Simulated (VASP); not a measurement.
# Ge (Cmmm) in VASP: settings compared

The runs below take Ge through vibrations by perturbation theory, elastic constants, with PBE, LDA.

All numbers are computed with VASP 6.6.1; they aren't measurements. Logs are shortened: lines on timing, memory, paths and dates and some standing lists are left out, and cuts for length are marked.

### Step 1. The cell of the first run

It takes space group Cmmm (No. 65, orthorhombic). The conventional cell has a = 2.794 Å, b = 5.201 Å, c = 2.698 Å, α = 90.00°, β = 90.00°, γ = 90.00°. Ge (site symmetry mmm) has 8 Ge at 2.70 to 2.95 Å within 3.6 Å.

### Step 2. Vibrations by perturbation theory, PBE

Input file INCAR:

```
SYSTEM = Ge
PREC = Accurate ; ENCUT = 520
EDIFF = 1E-8 ; ISMEAR = -1
SIGMA = 0.05 ; LREAL = .FALSE.
LASPH = .TRUE. ; NELM = 80
ALGO = Normal ; ISIF = 2
LWAVE = .FALSE. ; LCHARG = .TRUE.
GGA = PE ; IBRION = 8
NSW = 1
```

Input file KPOINTS:

```
regular mesh
0
G
  8 8 7
  0 0 0
```

Input file POSCAR:

```
Ge
1.0
    1.3971490000     -2.6005160000      0.0000000000
    1.3971490000      2.6005160000      0.0000000000
    0.0000000000      0.0000000000      2.6982310000
Ge
1
Direct
    0.5000000000      0.5000000000      0.0000000000
```

Potentials or basis: VASP PAW PBE potentials, release 64 (Ge_d).

Launch:

```sh
> cat potpaw_PBE.64/Ge_d/POTCAR > POTCAR
> mpirun -np 1 vasp_std > vasp.out
```

OUTCAR:

```text
SYSTEM = Ge
   PREC = Accurate
   ENCUT = 520
   EDIFF = 1E-8
   ISMEAR = -1
   LREAL = .FALSE.
   LASPH = .TRUE.
   NELM = 80
   ISIF = 2
   GGA = PE
   IBRION = 8
   NSW = 1

 ion  position               nearest neighbor table
   1  0.500  0.500  0.000-

  LATTYP: Found a base centered orthorhombic cell.
 ALAT       =     2.7942980000
 B/A-ratio  =     1.8613018368
 C/A-ratio  =     0.9656203454

  Lattice vectors:

 A1 = (   1.3971490000,  -2.6005160000,   0.0000000000)
 A2 = (   1.3971490000,   2.6005160000,   0.0000000000)
 A3 = (   0.0000000000,   0.0000000000,   2.6982310000)

Analysis of symmetry for initial positions (statically):
=====================================================================
 Subroutine PRICEL returns:
 Original cell was already a primitive cell.

 Routine SETGRP: Setting up the symmetry group for a
 base centered orthorhombic supercell.

 Subroutine GETGRP returns: Found  8 space group operations
 (whereof  8 operations were pure point group operations)
 out of a pool of  8 trial point group operations.

The static configuration has the point symmetry D_2h.

Analysis of symmetry for dynamics (positions and initial velocities):
=====================================================================
 Subroutine PRICEL returns:
 Original cell was already a primitive cell.

 Routine SETGRP: Setting up the symmetry group for a
 base centered orthorhombic supercell.

 Subroutine GETGRP returns: Found  8 space group operations
 (whereof  8 operations were pure point group operations)
 out of a pool of  8 trial point group operations.

The dynamic configuration has the point symmetry D_2h.

 Subroutine INISYM returns: Found  8 space group operations
 (whereof  8 operations are pure point group operations),
 and found     1 'primitive' translations
[... 494 lines left out ...]
  Total        0.1190058     -0.4018144      0.0510964     -0.0000000      0.0000000      0.0000000
  in kB        9.7245031    -32.8340673      4.1753134     -0.0000000      0.0000000      0.0000000
  external PRESSURE =      -6.3114169 kB  Pullay stress =       0.0000000 kB

 VOLUME and BASIS-vectors are now :
 -----------------------------------------------------------------------------
  energy-cutoff  :      520.00
  volume of cell :       19.61
      direct lattice vectors                 reciprocal lattice vectors
     1.397149000 -2.600516000  0.000000000     0.357871637 -0.192269534  0.000000000
     1.397149000  2.600516000  0.000000000     0.357871637  0.192269534  0.000000000
     0.000000000  0.000000000  2.698231000     0.000000000  0.000000000  0.370613191

 POSITION                                       TOTAL-FORCE (eV/Angst)
 -----------------------------------------------------------------------------------
      1.39715      0.00000      0.00000        -0.000000     -0.000000      0.000000
 -----------------------------------------------------------------------------------
    total drift:                               -0.000000     -0.000000     -0.000000

  FREE ENERGIE OF THE ION-ELECTRON SYSTEM (eV)
  ---------------------------------------------------
  free  energy   TOTEN  =        -4.2611304366 eV

  energy  without entropy=       -4.2551976101  energy(sigma->0) =       -4.25816402

[... ionic steps 2 to 3 ...]

--------------------------------------- Ionic step        4  -------------------------------------------

------------------------ aborting loop because EDIFF is reached ----------------------------------------

--------------------------------------- Ionic step        5  -------------------------------------------

------------------------ aborting loop because EDIFF is reached ----------------------------------------

--------------------------------------- Ionic step        6  -------------------------------------------

 Free energy of the ion-electron system (eV)
  ---------------------------------------------------
  ---------------------------------------------------
  free energy    TOTEN  =        -0.18382988 eV

  energy without entropy =       -0.18382988

------------------------ aborting loop because EDIFF is reached ----------------------------------------

 INTERNAL STRAIN TENSOR  FOR ION    1  DIRECTION 3   (eV/Angst):
 -----------------------------------------------------------------------------
     0.00462  0.00000  0.00000
     0.00000  0.01008  0.00000
     0.00000  0.00000 -0.02617

 INTERNAL STRAIN TENSOR FOR ION    1 for displacements in x,y,z  (eV/Angst):
          X           Y           Z          XY          YZ          ZX
  --------------------------------------------------------------------------------
  x     0.00000     0.00000     0.00000     0.00000     0.00000     0.00000
  y     0.00000     0.00000     0.00000     0.00000     0.00000     0.00000
  z     0.00000     0.00000     0.00000     0.00000     0.00000     0.00000

 SECOND DERIVATIVES (NOT SYMMETRIZED)
 ------------------------------------
               1X          1Y          1Z
  1X    -0.121888    0.000000    0.000000
  1Y     0.000000   -0.108308    0.000000
  1Z     0.000000    0.000000    0.032857

 Eigenvectors and eigenvalues of the dynamical matrix
 ----------------------------------------------------

   1 f  =    0.640521 THz     4.024511 2PiTHz   21.365475 cm-1     2.648980 meV
             X         Y         Z           dx          dy          dz
      1.397149  0.000000  0.000000     1.000000    0.000000    0.000000

   2 f  =    0.603785 THz     3.793690 2PiTHz   20.140086 cm-1     2.497051 meV
             X         Y         Z           dx          dy          dz
      1.397149  0.000000  0.000000     0.000000    1.000000    0.000000

   3 f/i=    0.332556 THz     2.089510 2PiTHz   11.092870 cm-1     1.375340 meV
             X         Y         Z           dx          dy          dz
      1.397149  0.000000  0.000000     0.000000    0.000000    1.000000

--------------------------------------------------------------------------------------------------------

 ELASTIC MODULI CONTR FROM IONIC RELAXATION (kBar)
 Direction    XX          YY          ZZ          XY          YZ          ZX
 --------------------------------------------------------------------------------
 XX           0.0000      0.0000      0.0000      0.0000      0.0000      0.0000
 YY           0.0000      0.0000      0.0000      0.0000      0.0000      0.0000
 ZZ           0.0000      0.0000      0.0000      0.0000      0.0000      0.0000
 XY           0.0000      0.0000      0.0000      0.0000      0.0000      0.0000
 YZ           0.0000      0.0000      0.0000      0.0000      0.0000      0.0000
 ZX           0.0000      0.0000      0.0000      0.0000      0.0000      0.0000
 --------------------------------------------------------------------------------
```

OSZICAR:

```text
N       E                     dE             d eps       ncg     rms          rms(c)
DAV:   1     0.538292501083E+02    0.53829E+02   -0.76363E+03  1914   0.347E+03
DAV:   2    -0.782611028762E-01   -0.53908E+02   -0.51949E+02  1917   0.379E+02
DAV:   3    -0.420560703115E+01   -0.41273E+01   -0.40992E+01  2098   0.699E+01
DAV:   4    -0.427003322898E+01   -0.64426E-01   -0.64409E-01  2037   0.982E+00
[... 59 lines left out ...]
RMM:  13    -0.183829810981E+00    0.55971E-07    0.89346E-08  3325   0.951E-05    0.631E-06
RMM:  14    -0.183829837500E+00   -0.26519E-07    0.71593E-08  2936   0.674E-05    0.428E-06
RMM:  15    -0.183829853888E+00   -0.16388E-07    0.53126E-08  2916   0.522E-05    0.301E-06
RMM:  16    -0.183829871294E+00   -0.17406E-07    0.38236E-08  3050   0.425E-05    0.128E-06
RMM:  17    -0.183829877706E+00   -0.64115E-08    0.27889E-08  2269   0.352E-05    0.803E-07
 Linear response finished
```

stdout:

```text
POSCAR found type information on POSCAR Ge
 POSCAR found :  1 types and       1 ions
 scaLAPACK will be used
 LDA part: xc-table for (Slater+PW92), standard interpolation
 POSCAR, INCAR and KPOINTS ok, starting setup
 FFT: planning ... GRIDC
 FFT: planning ... GRID_SOFT
 FFT: planning ... GRID
 WAVECAR not read
 entering main loop
 Linear response reoptimize wavefunctions to high precision
 Linear response DOF=           3
 Linear response progress:
 first order change of Fermi-energy  -0.20085E-04
 force on displaced ion       1 direction 1 :  -0.122   0.000   0.000
 Linear response progress:
 first order change of Fermi-energy  -0.18921E-03
 force on displaced ion       1 direction 2 :   0.000  -0.108   0.000
 Linear response progress:
 first order change of Fermi-energy  -0.33474E-03
 force on displaced ion       1 direction 3 :   0.000   0.000   0.033
 Linear response finished
```

It took 2.5 min on 1 thread of Intel Xeon 8259CL, shared host; peak memory 0.17 GiB.

Caveat: some modes are imaginary.

### Step 3. Elastic constants, LDA

Input file INCAR:

```
SYSTEM = Ge
PREC = Accurate
ENCUT = 600
EDIFF = 1E-8
ISMEAR = -1
SIGMA = 0.05
LREAL = .False.
LASPH = .True.
NELM = 100
ALGO = Normal
ISIF = 3
LWAVE = .False.
LCHARG = .False.
GGA = CA
NBANDS = 13
IBRION = 6
NFREE = 2
POTIM = 0.015
NSW = 1
```

Input file KPOINTS:

```
regular mesh
0
Gamma
  8 8 7
  0 0 0
```

POSCAR is that of step 2.

Potentials or basis: VASP PAW LDA potentials, release 64 (Ge_d).

Launch:

```sh
> cat potpaw_LDA.64/Ge_d/POTCAR > POTCAR
> mpirun -np 1 vasp_std > vasp.out
```

Run time: 4.9 min. Hardware: 1 thread of Intel Xeon 8259CL, shared host; peak memory 0.19 GiB.

The run converged. Its results:

| Property | Result |
| --- | --- |
| Voigt bulk modulus | 53 GPa |

Elastic tensor in Voigt notation (GPa, in the Cartesian axes of the cell as first typed):
```
 67  18  77   0   0   0
 18  89   2   0   0   0
 77   2 125   0   0   0
  0   0   0  19   0   0
  0   0   0   0   5   0
  0   0   0   0   0  26
```

Clamped-ion elastic tensor (GPa):
```
 67  18  77   0   0   0
 18  89   2   0   0   0
 77   2 125   0   0   0
  0   0   0  19   0   0
  0   0   0   0   5   0
  0   0   0   0   0  26
```

Pressure term: the pressures along x, y and z are −4.1, −7.8 and −4.9 GPa, from OUTCAR's first "in kB" line. That line isn't among those quoted here. With IBRION = 6, VASP's tables follow a convention in which the nine constants of the upper-left block (C11, C12, …, C33) lack the cell's pressure, while stability, moduli and sound speeds follow from the slopes of stress against strain, which include it. So each of those nine had the mean of the pressures along its two axes added, and the others, such as C44, are unchanged. For a stress that isn't hydrostatic this is approximate, and the constants may still be off by about 3.7 GPa. That makes C11 67 GPa in place of 71, and the Voigt bulk modulus 53 GPa in place of 58.

Caveat: the cell is under stress, which shifts elastic constants.

### Step 4. Elastic constants, PBE

Input file INCAR:

```
PREC = Accurate ; ENCUT = 600
EDIFF = 1E-8 ; ISMEAR = -1
SIGMA = 0.05 ; LREAL = F
LASPH = T ; NELM = 100
ALGO = Normal ; ISIF = 3
LWAVE = F ; LCHARG = T
GGA = PE ; IBRION = 6
NFREE = 2 ; POTIM = 0.015
NSW = 1
```

Input file KPOINTS:

```
Automatic mesh
0
Gamma
  8 8 7
```

POSCAR is that of step 3.

Potentials or basis: VASP PAW PBE potentials, release 64 (Ge_d).

Launch:

```sh
> cat potpaw_PBE.64/Ge_d/POTCAR > POTCAR
> mpirun -np 1 vasp_std > vasp.out
```

OUTCAR:

```text
PREC = Accurate
   ENCUT = 600
   EDIFF = 1E-8
   ISMEAR = -1
   LREAL = F
   LASPH = T
   NELM = 100
   ISIF = 3
   GGA = PE
   IBRION = 6
   NFREE = 2
   POTIM = 0.015
   NSW = 1

 ion  position               nearest neighbor table
   1  0.500  0.500  0.000-

  LATTYP: Found a base centered orthorhombic cell.
 ALAT       =     2.7942980000
 B/A-ratio  =     1.8613018368
 C/A-ratio  =     0.9656203454

  Lattice vectors:

 A1 = (   1.3971490000,  -2.6005160000,   0.0000000000)
 A2 = (   1.3971490000,   2.6005160000,   0.0000000000)
 A3 = (   0.0000000000,   0.0000000000,   2.6982310000)

Analysis of symmetry for initial positions (statically):
=====================================================================
 Subroutine PRICEL returns:
 Original cell was already a primitive cell.

 Routine SETGRP: Setting up the symmetry group for a
 base centered orthorhombic supercell.

 Subroutine GETGRP returns: Found  8 space group operations
 (whereof  8 operations were pure point group operations)
 out of a pool of  8 trial point group operations.

The static configuration has the point symmetry D_2h.

Analysis of symmetry for dynamics (positions and initial velocities):
=====================================================================
 Subroutine PRICEL returns:
 Original cell was already a primitive cell.

[... 679 lines left out ...]
      9      11.4427      0.00000
     10      15.7911      0.00000
     11      22.0585      0.00000

 [... further k-points ...]
[... 5 lines left out ...]
  --------------------------------------------------------------------------------------
  -------------------------------------------------------------------------------------
  Total        0.1218202     -0.3993755      0.0530709      0.0000000      0.0000000      0.0000000
  in kB        9.9544786    -32.6347783      4.3366630      0.0000000      0.0000000      0.0000000
  external PRESSURE =      -6.1145456 kB  Pullay stress =       0.0000000 kB
[... 16 lines left out ...]
  FREE ENERGIE OF THE ION-ELECTRON SYSTEM (eV)
  ---------------------------------------------------
  free  energy   TOTEN  =        -4.2611997217 eV

  energy  without entropy=       -4.2552671058  energy(sigma->0) =       -4.25823341

 INTERNAL STRAIN TENSORS FROM STRAINED CELLS
 ============================================

 INTERNAL STRAIN TENSOR FOR ION    1 for displacements in x,y,z  (eV/Angst):
          X           Y           Z          XY          YZ          ZX
  --------------------------------------------------------------------------------
  x    -0.00000    -0.00000     0.00000     0.00000     0.00000    -0.00000
  y     0.00000    -0.00000     0.00000     0.00000    -0.00000    -0.00000
  z     0.00000     0.00000     0.00000     0.00000     0.00000     0.00000

 INTERNAL STRAIN TENSORS FROM DISPLACED ATOMS
 ============================================

 INTERNAL STRAIN TENSOR FOR ION    1 for displacements in x,y,z  (eV/Angst):
          X           Y           Z          XY          YZ          ZX
  --------------------------------------------------------------------------------
  x     0.00000     0.00000     0.00000     0.00000     0.00000     0.00000
  y     0.00000     0.00000     0.00000     0.00000     0.00000     0.00000
  z     0.00000     0.00000     0.00000     0.00000     0.00000     0.00000

 Eigenvectors and eigenvalues of the dynamical matrix
 ----------------------------------------------------

   1 f  =    0.000000 THz     0.000000 2PiTHz    0.000000 cm-1     0.000000 meV
             X         Y         Z           dx          dy          dz
      1.397149  0.000000  0.000000     1.000000    0.000000    0.000000

   2 f  =    0.000000 THz     0.000000 2PiTHz    0.000000 cm-1     0.000000 meV
             X         Y         Z           dx          dy          dz
      1.397149  0.000000  0.000000     0.000000    1.000000    0.000000

   3 f  =    0.000000 THz     0.000000 2PiTHz    0.000000 cm-1     0.000000 meV
             X         Y         Z           dx          dy          dz
      1.397149  0.000000  0.000000     0.000000    0.000000    1.000000

--------------------------------------------------------------------------------------------------------

 ELASTIC MODULI CONTR FROM IONIC RELAXATION (kBar)
 Direction    XX          YY          ZZ          XY          YZ          ZX
 --------------------------------------------------------------------------------
 XX           0.0000      0.0000      0.0000      0.0000      0.0000      0.0000
 YY           0.0000      0.0000      0.0000      0.0000      0.0000      0.0000
 ZZ           0.0000      0.0000      0.0000      0.0000      0.0000      0.0000
 XY           0.0000      0.0000      0.0000      0.0000      0.0000      0.0000
 YZ           0.0000      0.0000      0.0000      0.0000      0.0000      0.0000
 ZX           0.0000      0.0000      0.0000      0.0000      0.0000      0.0000
 --------------------------------------------------------------------------------

 TOTAL ELASTIC MODULI (kBar)
 Direction    XX          YY          ZZ          XY          YZ          ZX
 --------------------------------------------------------------------------------
 XX         815.2748    258.8088    818.7303      0.0000      0.0000      0.0000
 YY         258.8088   1102.8358     53.6143      0.0000      0.0000      0.0000
 ZZ         818.7303     53.6143   1462.5596      0.0000      0.0000      0.0000
 XY           0.0000      0.0000      0.0000    327.2465      0.0000      0.0000
 YZ           0.0000      0.0000      0.0000      0.0000    185.2989      0.0000
 ZX           0.0000      0.0000      0.0000      0.0000      0.0000     27.4411
 --------------------------------------------------------------------------------
```

OSZICAR:

```text
N       E                     dE             d eps       ncg     rms          rms(c)
DAV:   1     0.560350563073E+02    0.56035E+02   -0.81955E+03  1882   0.377E+03
[... 200 lines left out ...]
DAV:   2    -0.426119791905E+01   -0.24248E-02   -0.24738E-02  1884   0.206E+00    0.319E-02
DAV:   3    -0.426120313474E+01   -0.52157E-05   -0.34106E-04  2106   0.238E-01    0.116E-02
DAV:   4    -0.426120005244E+01    0.30823E-05   -0.21355E-05  2138   0.624E-02    0.190E-03
DAV:   5    -0.426119972004E+01    0.33239E-06   -0.14865E-06  2001   0.269E-02    0.349E-04
DAV:   6    -0.426119970307E+01    0.16974E-07   -0.47288E-08  2097   0.404E-03    0.363E-04
DAV:   7    -0.426119971984E+01   -0.16769E-07   -0.32780E-08  1920   0.472E-03    0.295E-05
DAV:   8    -0.426119972169E+01   -0.18499E-08   -0.36302E-10   969   0.305E-04
  19 F= -.42611997E+01 E0= -.42582334E+01  d E =-.593262E-02
```

It took 5.3 min on 1 thread of Intel Xeon 8259CL, shared host; peak memory 0.19 GiB.

What came out:

| Item | Value |
| --- | --- |
| Voigt bulk modulus | 62 GPa |

Elastic tensor in Voigt notation (GPa, in the Cartesian axes of the cell as first typed):
```
 83  25  83   0   0   0
 25 107   4   0   0   0
 83   4 147   0   0   0
  0   0   0  19   0   0
  0   0   0   0   3   0
  0   0   0   0   0  33
```

Clamped-ion elastic tensor (GPa):
```
 83  25  83   0   0   0
 25 107   4   0   0   0
 83   4 147   0   0   0
  0   0   0  19   0   0
  0   0   0   0   3   0
  0   0   0   0   0  33
```

Pressure term: here the pressures along x, y and z are 1.0, −3.3 and 0.45 GPa, so each of the nine constants of the upper-left block (C11, C12, …, C33) had the mean of the pressures along its two axes added. For a stress that isn't hydrostatic this is approximate, and the constants may still be off by about 4.3 GPa. The stress quoted in this step is from later in the run. That makes C11 83 GPa in place of 82, and the Voigt bulk modulus 62 GPa in place of 63. The table in the OUTCAR excerpt is as VASP printed it.
